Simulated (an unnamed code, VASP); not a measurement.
## One calculation of WF2, two programs

File INCAR:

```
ALGO     = Fast           # electronic algorithm
EDIFF    = 1E-6           # SCF threshold, eV
ENCUT    = 520            # plane-wave cutoff, eV
GGA      = PS             # functional
ISIF     = 2              # what is computed and relaxed
ISMEAR   = 0              # smearing method
ISPIN    = 2              # spin polarisation
LASPH    = True           # aspherical terms in the spheres
LCHARG   = False          # write CHGCAR
LMAXMIX  = 4              # l up to which the mixer works
LORBIT   = 11             # projections on sites
LREAL    = False          # projectors in reciprocal space
LWAVE    = False          # write WAVECAR
MAGMOM   = 2.5 2.5 0 0 0 0 # initial moments
NBANDS   = 41             # bands
NELM     = 150            # most SCF steps
PREC     = Accurate       # precision mode
SIGMA    = 0.1            # smearing width, eV
```

KPOINTS

```
k-points
0
Gamma
  8 8 14
```

The input POSCAR:

```
WF2
1.0
    5.0484193338      0.0000000000      0.0000000000
    0.0000000000      5.0484193338      0.0000000000
    0.0000000000      0.0000000000      2.4446087433
W F
2 4
Direct
    0.0000000000      0.0000000000      0.0000000000
    0.5000000000      0.5000000000      0.5000000000
    0.2783836548      0.2783836548      0.0000000000
    0.7216163452      0.7216163452      0.0000000000
    0.7783836548      0.2216163452      0.5000000000
    0.2216163452      0.7783836548      0.5000000000
```

Input for the unnamed code:

```yaml
crystal:
  lattice:
    - [5.0484193338, 0.0, 0.0]
    - [0.0, 5.0484193338, 0.0]
    - [0.0, 0.0, 2.4446087433]
  atoms:
    - { symbol: W, position: [0.0, 0.0, 0.0], spin: 2.5 }
    - { symbol: W, position: [0.5, 0.5, 0.5], spin: 2.5 }
    - { symbol: F, position: [0.2783836548, 0.2783836548, 0.0] }
    - { symbol: F, position: [0.7216163452, 0.7216163452, 0.0] }
    - { symbol: F, position: [0.7783836548, 0.2216163452, 0.5] }
    - { symbol: F, position: [0.2216163452, 0.7783836548, 0.5] }
basis:
  ecutwfc: 420
kpoints:
  mp_grid: { grid: [8, 8, 14] }
hamiltonian:
  xc: pbesol
scf:
  occupations: { method: gaussian, width: 0.1 }
  lower_state_search: "off"
output:
  forces: true
  stress: true
  eigenvalues: true
  populations: true
magnetization:
  spin_polarized: true
```

Alike in both runs: task single point; functional PBEsol; k mesh 8 × 8 × 14; occupations gaussian, width 0.1 eV; collinear spin.

```csv
,VASP,unnamed code
version,VASP 6.6.1,unnamed code
potentials or method,"VASP PAW PBE potentials, release 64 (W_sv, F)","scalar-relativistic, plane waves, PAW"
plane-wave cutoff (eV),520,420
valence electrons in the cell,56,56
```

```csv
,VASP,unnamed code,unnamed code less VASP
gap on the k mesh at the Fermi level (eV),none,none,-
rms of the force components (eV/Å),0.449,0.391,-0.0584
net moment per atom (μB),0.00,0.00,0.000
```

VASP's potentials were made for PBE, not for PBEsol. Atom by atom the forces differ by 0.058 eV/Å (rms over components). A gap of «none» marks a metal or a gap that the smearing closes. The unnamed code's warnings: seeded moment not kept.

Neither program's run includes spin-orbit coupling.

Time and hardware:

|  | unnamed code | VASP |
| --- | --- | --- |
| wall time | 131 s | not given |
| run on | 1 thread | 1 core |
| processor | Arm Neoverse N1 | virtual AMD Turin |
| launch command | `dft run input.yaml --threads 1 --pin off --max-ram 2560MiB --backend cpu --events-out ev --progress --plain --runs-dir out` | `mpirun -np 1 vasp_std > vasp.out` |

Each time is that of a single run on a host shared with other jobs, which can slow it. A run may also have computed things that aren't shown. The unnamed code was a development build. These times show the scale of the cost.
